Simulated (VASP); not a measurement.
Tl:

```
Tl
1.0
     3.45600    0.00000    0.00000
    -1.72800    2.99298    0.00000
     0.00000    0.00000    5.52500
Tl
2
Direct
  0.66667 0.33333 0.75000
  0.33333 0.66667 0.25000
```

| Quantity | Value |
| --- | --- |
| Program | VASP 6.6.1 |
| Task | relaxation of cell and atoms |
| Functional | PBEsol |
| Dispersion | D3(BJ) |
| Potentials or basis | VASP PAW PBE potentials, release 64 (Tl_d) |
| Cutoff | 600 eV |
| k mesh | 9 × 9 × 5 |
| Occupations | fermi-dirac, width 0.05 eV |
| Spin | no spin polarisation |

At the start: pressure -2.0 GPa; volume 28.57 Å³/atom.

Q: Where does the relaxation end?

A: Over 11 steps the energy falls by 14.7 meV/atom and the volume is 27.03 Å³/atom (-5.4 %); space group P6_3/mmc (No. 194, to 0.1 Å) before and after.

The path:
```
step  energy change (eV)  largest force (eV/Å)  pressure (GPa)  volume (Å³)
   1              0.0000                0.0000           -1.99        57.15
   2             -0.0227                0.0000           -0.06        54.26
   3             -0.0229                0.0000            0.21        53.96
   4             -0.0261                0.0000            0.14        53.96
   5             -0.0292                0.0000            0.10        53.93
   6             -0.0293                0.0000            0.10        53.93
   7             -0.0293                0.0000            0.10        53.93
   8             -0.0293                0.0000            0.09        53.93
   9             -0.0293                0.0000            0.10        53.93
  10             -0.0294                0.0000           -0.10        54.12
  11             -0.0294                0.0000            0.00        54.05
```

Final structure:
```cif
data_structure
_symmetry_space_group_name_H-M 'P 1'
_symmetry_Int_Tables_number 1
_cell_length_a 3.3345
_cell_length_b 3.3345
_cell_length_c 5.6132
_cell_angle_alpha 90.000
_cell_angle_beta 90.000
_cell_angle_gamma 120.000
_cell_volume 54.05
loop_
_atom_site_label
_atom_site_type_symbol
_atom_site_fract_x
_atom_site_fract_y
_atom_site_fract_z
_atom_site_occupancy
Tl1 Tl 0.66667 0.33333 0.75000 1
Tl2 Tl 0.33333 0.66667 0.25000 1
```

The cell as given is a measured one (28.57 Å³/atom); PBEsol+D3(BJ) puts the equilibrium volume -5.4 % from it, thermal expansion not counted.

Caveat: the PAW data sets were made with another functional, which shifts forces and pressure a little.

Run time: the PBEsol+D3(BJ) cell relaxation behind this (2 atoms in its input) took 2.7 min on one MPI rank of Intel Xeon Platinum 8488C (Sapphire Rapids). Launch command: `mpirun -np 1 vasp_std > vasp.out`. The host was shared, so the time is rough.
